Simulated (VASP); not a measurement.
Runs of VASP 6.6.1 on MnAs. The structure is that of space group P6_3/mmc (No. 194), or close to it. The cells are those of the table. 

```csv
level,potentials or basis,cell,k mesh,cutoff (eV),smearing,grid for exact exchange (PRECFOCK),share of exact exchange,screening parameter,gap on the mesh (eV),pressure (GPa),moment (μB)
r2SCAN,"VASP PAW PBE potentials, release 64 (As, Mn_pv)","a = 3.710, b = 3.710, c = 5.691 Å, angles 90.0, 90.0, 120.0°, 4 atoms",8 × 8 × 5,520,fermi-dirac 0.05 eV,-,-,-,none,(b),7.23
BLYP,"VASP PAW PBE potentials, release 64 (As, Mn_pv)","a = 3.781, b = 3.781, c = 5.627 Å, angles 90.0, 90.0, 120.0°, 4 atoms",8 × 8 × 5,520,fermi-dirac 0.05 eV,-,-,-,none,0.2,(a)
LDA,"VASP PAW LDA potentials, release 64 (As, Mn_pv)","a = 3.710, b = 3.710, c = 5.691 Å, angles 90.0, 90.0, 120.0°, 4 atoms",8 × 8 × 5,520,fermi-dirac 0.05 eV,-,-,-,none,-15.2,5.64
PBE,"VASP PAW PBE potentials, release 64 (As, Mn_pv)","a = 3.710, b = 3.710, c = 5.691 Å, angles 90.0, 90.0, 120.0°, 4 atoms",8 × 8 × 5,520,gaussian 0.012 eV,-,-,-,none,-3.2,6.29
PBE-based screened hybrid with 25 % exact exchange,"VASP PAW PBE potentials, release 64 (As, Mn_pv)","a = 3.710, b = 3.710, c = 5.691 Å, angles 90.0, 90.0, 120.0°, 4 atoms",4 × 4 × 3,400,fermi-dirac 0.05 eV,Normal,0.25,0.3 1/Å,none,8.6,7.95
```

Alike in all rows: task single point; spin collinear, ferromagnetic start.

Fill in the values left out.

(a) 6.23; (b) 1.9.

Caveats: some runs use coarse meshes; the run started ferromagnetic, and an antiferromagnetic order may lie lower in energy; the PAW data sets were made with another functional, which shifts forces and pressure a little (at least some runs); the cell stands under tension (at least some runs).

A k mesh can miss the band edges, and the runs leave out spin-orbit coupling on As.

A gap of «none» marks levels without a gap at the run's occupations.

Cost: 5 timed runs behind this (inputs of 4 atoms) took 51 s to 1.9 h of wall time each (median 75 s), on one MPI rank of AMD EPYC 7R13 or Intel Xeon 6975P-C (Granite Rapids). Of these: LDA single point, 51 s; PBE single point, 57 s; BLYP single point, 75 s; r2SCAN single point, 3.1 min. Launch command: `mpirun -np 1 vasp_std > vasp.out`. The times give a sense of scale, and aren't a controlled comparison. The hosts were shared, so the times are rough.
